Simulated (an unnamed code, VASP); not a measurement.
**C in VASP and in the unnamed code**

```xyz
2
Lattice="1.7906 0.0000 0.0000 0.0000 1.7906 0.0000 0.0000 0.0000 5.1410" Properties=species:S:1:pos:R:3 pbc="T T T"
C     0.0000    0.0000    4.3907
C     0.0000    0.0000    0.7503
```

Alike in both runs: task relaxation of cell and atoms; functional PBE; k mesh 30 × 30 × 12; occupations gaussian, width 0.1 eV; no spin polarisation.

|  | VASP | unnamed code |
| --- | --- | --- |
| version | VASP 6.6.1 | unnamed code |
| potentials or method | VASP PAW PBE potentials, release 64 (C_h) | scalar-relativistic, plane waves, PAW |
| plane-wave cutoff (eV) | 1300 | 420 |
| valence electrons in the cell | 8 | 8 |

The unnamed code gave:

| Property | Result |
| --- | --- |
| gap on the k mesh at the Fermi level, each at its own relaxed structure (eV) | none |
| relaxed volume (Å³/atom) | 8.42 |
| relaxed length of the cell vector where the two differ most in proportion (Å) | 5.262 |

**Question.** What did VASP give for the same quantities?

**Answer.** gap on the k mesh at the Fermi level, each at its own relaxed structure (eV): none; relaxed volume (Å³/atom): 8.23; relaxed length of the cell vector where the two differ most in proportion (Å): 5.143.

A gap of «none» marks a metal or a gap that the smearing closes.

Run times:

- unnamed code: 275 s of wall time on 1 thread of an Arm Neoverse N1, started by `dft run input.yaml --threads 1 --pin off --max-ram 2560MiB --backend cpu --events-out ev --progress --plain --runs-dir out`.

Each run was timed once on a host shared with other jobs, which can slow it. The unnamed code's time covers its whole relaxation, of 16 steps. The unnamed code was a development build. These times show the scale of the cost.
